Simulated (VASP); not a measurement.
# C (Fd-3m) in VASP: notebook

Runs on C. Level: PBE. Tasks: single point.

All numbers are computed with VASP 6.6.1; they aren't measurements. Logs are shortened: lines on timing, memory, paths and dates and some standing lists are left out, and cuts for length are marked.

## (1) The cell of the first run

It takes space group Fd-3m (No. 227, cubic). The conventional cell has a = 3.560 Å, b = 3.560 Å, c = 3.560 Å, α = 90.00°, β = 90.00°, γ = 90.00°. Within 2.1 Å of C (site symmetry -43m) lie 4 C at 1.54 Å.

## (2) Single point, PBE

Input file INCAR:

```
ALGO = Normal
EDIFF = 1E-6
ENCUT = 600
GGA = PE
GGA_COMPAT = False
ISIF = 2
ISMEAR = 0
LASPH = True
LCHARG = False
LREAL = False
LWAVE = False
NBANDS = 11
NELM = 120
PREC = Accurate
SIGMA = 0.01
```

Input file KPOINTS:

```
k-points
0
Gamma
  12 12 12
```

Input file POSCAR:

```
C
1.0
    0.0000000000      1.7801241425      1.7801241425
    1.7801241425      0.0000000000      1.7801241425
    1.7801241425      1.7801241425      0.0000000000
C
2
Direct
    0.0000000000      0.0000000000      0.0000000000
    0.2500000000      0.2500000000      0.2500000000
```

Potentials or basis: VASP PAW PBE potentials, release 64 (C).

The run is started by

```sh
$ cat potpaw_PBE.64/C/POTCAR > POTCAR
$ mpirun -np 1 vasp_std > vasp.out
```

OUTCAR:

```text
EDIFF = 1E-6
   ENCUT = 600
   GGA = PE
   ISIF = 2
   ISMEAR = 0
   LASPH = True
   LREAL = False
   NELM = 120
   PREC = Accurate

 ion  position               nearest neighbor table
   1  0.000  0.000  0.000-   2 1.54   2 1.54   2 1.54   2 1.54
   2  0.250  0.250  0.250-   1 1.54   1 1.54   1 1.54   1 1.54

  LATTYP: Found a face centered cubic cell.
 ALAT       =     3.5602482850

  Lattice vectors:

 A1 = (   0.0000000000,   1.7801241425,   1.7801241425)
 A2 = (   1.7801241425,   0.0000000000,   1.7801241425)
 A3 = (   1.7801241425,   1.7801241425,   0.0000000000)

Analysis of symmetry for initial positions (statically):
=====================================================================
 Subroutine PRICEL returns:
 Original cell was already a primitive cell.

 Routine SETGRP: Setting up the symmetry group for a
 face centered cubic supercell.

 Subroutine GETGRP returns: Found 48 space group operations
 (whereof 24 operations were pure point group operations)
 out of a pool of 48 trial point group operations.

The static configuration has the point symmetry T_d .
 The point group associated with its full space group is O_h .

Analysis of symmetry for dynamics (positions and initial velocities):
=====================================================================
 Subroutine PRICEL returns:
 Original cell was already a primitive cell.

 Routine SETGRP: Setting up the symmetry group for a
 face centered cubic supercell.

 Subroutine GETGRP returns: Found 48 space group operations
 (whereof 24 operations were pure point group operations)
 out of a pool of 48 trial point group operations.

The dynamic configuration has the point symmetry T_d .
 The point group associated with its full space group is O_h .

 Subroutine INISYM returns: Found 48 space group operations
 (whereof 24 operations are pure point group operations),
 and found     1 'primitive' translations

----------------------------------------------------------------------------------------

                                     Primitive cell

  volume of cell :      11.2819

  direct lattice vectors                    reciprocal lattice vectors
     0.000000000  1.780124143  1.780124143    -0.280879287  0.280879287  0.280879287
     1.780124143  0.000000000  1.780124143     0.280879287 -0.280879287  0.280879287
     1.780124143  1.780124143  0.000000000     0.280879287  0.280879287 -0.280879287

  length of vectors
     2.517475705  2.517475705  2.517475705     0.486497196  0.486497196  0.486497196

  position of ions in fractional coordinates (direct lattice)
[... 89 lines left out ...]
   PSTRESS=    0.0 pullay stress
   NELECT =       8.0000    total number of electrons
   NUPDOWN=      -1.0000    fix difference up-down
   EMIN   =  10.00;   EMAX   =-10.00  energy-range for DOS
   EFERMI =   0.00;   METHOD = LEGACY
   ISMEAR =     0;   SIGMA  =   0.01  broadening in eV -4-tet -1-fermi 0-gaus
   EFERMI_NEDOS =   21; number of points for ismear=-14 and -15
   IALGO  =     38    algorithm
   IMIX   =      4    mixing-type and parameters
     AMIX     =   0.40;   BMIX     =  1.00
     AMIX_MAG =   1.60;   BMIX_MAG =  1.00
  volume/ion in A,a.u.               =       5.64        38.07
  Fermi-wavevector in a.u.,A,eV,Ry     =   1.459860  2.758735 28.996616  2.131191
  Thomas-Fermi vector in A             =   2.576377
   LORBIT       =      0    0 simple, 1 ext, 2 COOP (PROOUT), +10 PAW based schemes
   GGA     = PE    functional components
   LHFCALC =     F    Hartree Fock is set to
   AEXX    =    0.0000 exact exchange contribution
   IVDW    =     0    specifies the selected vdW correction
   LEPSILON=     F    determine dielectric tensor
   LRPA    =     F    only Hartree local field effects (RPA)
 non-spin polarized calculation
 Gauss-broadening in eV      SIGMA  =   0.01
  energy-cutoff  :      600.00
  volume of cell :       11.28
 maximum number of plane-waves:       388
   NGX =  9   NGY =  9   NGZ =  9

 number of electron       7.9999999 magnetization

 Free energy of the ion-electron system (eV)
  ---------------------------------------------------
  ext. energy  EPLUGINS =         0.00000000
  ---------------------------------------------------
  free energy    TOTEN  =       -18.18863221 eV

  energy without entropy =      -18.18863221  energy(sigma->0) =      -18.18863221

 E-fermi :   9.9008     XC(G=0): -13.2782

 val. band max:        9.8077305377   @ k =   0.0000   0.0000   0.0000
 cond. band min:      13.9736509164   @ k =   0.3333   0.3333   0.0000
 fundamental gap:      4.1659203786
 Fermi energy:         9.9008221537

 k-point     1 :       0.0000    0.0000    0.0000
  band No.  band energies     occupation
      1     -11.7423      2.00000
      2       9.8077      2.00000
      3       9.8077      2.00000
      4       9.8077      2.00000
      5      15.4130      0.00000
      6      15.4130      0.00000
      7      15.4130      0.00000
      8      23.2645      0.00000
      9      29.1728      0.00000
     10      36.4040      0.00000
     11      36.4040      0.00000
[... 309 lines left out ...]
 k-point    24 :      -0.4167    0.1667    0.0000
  band No.  band energies     occupation
      1      -5.5295      2.00000
      2      -2.7749      2.00000
      3       4.3108      2.00000
      4       6.2011      2.00000
      5      17.3674      0.00000
      6      20.0730      0.00000
      7      21.0830      0.00000
      8      25.3118      0.00000
      9      29.3149      0.00000
     10      34.0549      0.00000
     11      34.4769      0.00000

 [... further k-points ...]

------------------------ aborting loop because EDIFF is reached ----------------------------------------

  FORCE on cell =-STRESS in cart. coord.  units (eV):
  Direction    XX          YY          ZZ          XY          YZ          ZX
  --------------------------------------------------------------------------------------
  -------------------------------------------------------------------------------------
  Total        0.2969728      0.2969728      0.2969728      0.0000000      0.0000000      0.0000000
  in kB       42.1741558     42.1741558     42.1741558      0.0000000      0.0000000      0.0000000
  external PRESSURE =      42.1741558 kB  Pullay stress =       0.0000000 kB

 VOLUME and BASIS-vectors are now :
 -----------------------------------------------------------------------------
  energy-cutoff  :      600.00
  volume of cell :       11.28
      direct lattice vectors                 reciprocal lattice vectors
     0.000000000  1.780124143  1.780124143    -0.280879287  0.280879287  0.280879287
     1.780124143  0.000000000  1.780124143     0.280879287 -0.280879287  0.280879287
     1.780124143  1.780124143  0.000000000     0.280879287  0.280879287 -0.280879287

 POSITION                                       TOTAL-FORCE (eV/Angst)
 -----------------------------------------------------------------------------------
      0.00000      0.00000      0.00000         0.000000      0.000000      0.000000
      0.89006      0.89006      0.89006        -0.000000     -0.000000     -0.000000
 -----------------------------------------------------------------------------------
    total drift:                                0.000000      0.000000      0.000000

  FREE ENERGIE OF THE ION-ELECTRON SYSTEM (eV)
  ---------------------------------------------------
  free  energy   TOTEN  =       -18.1886322105 eV

  energy  without entropy=      -18.1886322105  energy(sigma->0) =      -18.18863221
```

OSZICAR:

```text
N       E                     dE             d eps       ncg     rms          rms(c)
DAV:   1     0.251991144669E+01    0.25199E+01   -0.53316E+03  1592   0.812E+02
DAV:   2    -0.183738285793E+02   -0.20894E+02   -0.20260E+02  2023   0.133E+02
DAV:   3    -0.188360998367E+02   -0.46227E+00   -0.46067E+00  1871   0.152E+01
DAV:   4    -0.188368774018E+02   -0.77757E-03   -0.77755E-03  1701   0.765E-01
DAV:   5    -0.188368783283E+02   -0.92647E-06   -0.92647E-06  1843   0.258E-02    0.557E+00
DAV:   6    -0.183504416219E+02    0.48644E+00   -0.25351E-01  1611   0.355E+00    0.332E+00
DAV:   7    -0.181867418907E+02    0.16370E+00   -0.31025E-01  1695   0.398E+00    0.758E-01
DAV:   8    -0.181885722544E+02   -0.18304E-02   -0.88224E-03  1647   0.705E-01    0.438E-02
DAV:   9    -0.181886114740E+02   -0.39220E-04   -0.61785E-05  1873   0.636E-02    0.244E-02
DAV:  10    -0.181886321386E+02   -0.20665E-04   -0.15563E-05  1677   0.349E-02    0.525E-03
DAV:  11    -0.181886322105E+02   -0.71852E-07   -0.24865E-07  1404   0.460E-03
   1 F= -.18188632E+02 E0= -.18188632E+02  d E =-.226144E-42
```

Wall time 5.2 s (1 thread of Intel Xeon 8481C, shared host); peak memory 0.12 GiB.

What came out:

* Free energy: -18.1886 eV
* Pressure: 4.2 GPa
* Band gap on the k mesh: 4.17 eV (least direct gap 5.61 eV)

Caveat: the cell stands under pressure. A k mesh can miss the band edges.

## (3) Single point, PBE

Input file INCAR:

```
PREC     = Accurate       # precision mode
ENCUT    = 600            # plane-wave cutoff, eV
EDIFF    = 1E-6           # SCF threshold, eV
ISMEAR   = 0              # smearing method
SIGMA    = 0.01           # smearing width, eV
LREAL    = F              # projectors in reciprocal space
LASPH    = T              # aspherical terms in the spheres
NELM     = 120            # most SCF steps
ALGO     = Normal         # electronic algorithm
ISIF     = 2              # what is computed and relaxed
LWAVE    = F              # write WAVECAR
LCHARG   = F              # write CHGCAR
GGA      = PE             # functional
NBANDS   = 11             # bands
GGA_COMPAT= F
```

Input file KPOINTS:

```
regular mesh
0
Gamma
  18 18 18
```

POSCAR is that of step 2.

Potentials or basis: VASP PAW PBE potentials, release 64 (C).

The run is started by

```sh
$ cat potpaw_PBE.64/C/POTCAR > POTCAR
$ mpirun -np 1 vasp_std > vasp.out
```

Run time: 21 s. Hardware: 1 thread of Intel Xeon (Emerald Rapids), shared host; peak memory 0.13 GiB.

The run converged. Its results:

```
Free energy            : -18.1887 eV
Pressure               : 4.2 GPa
Band gap on the k mesh : 4.16 eV (least direct gap 5.61 eV)
```

Levels at points of the mesh, in eV from the valence-band top:
| k point | band 2 | band 3 | band 4 | band 5 | band 6 | band 7 |
| --- | --- | --- | --- | --- | --- | --- |
| (0.00, 0.00, 0.00) | 0.00 | 0.00 | 0.00 | 5.61 | 5.61 | 5.61 |
| (0.50, 0.00, 0.00) | -13.43 | -2.81 | -2.81 | 8.48 | 8.48 | 8.92 |
| (0.50, 0.50, 0.00) | -12.80 | -6.33 | -6.33 | 4.77 | 4.77 | 16.89 |

Caveat: the cell stands under pressure. A k mesh can miss the band edges.
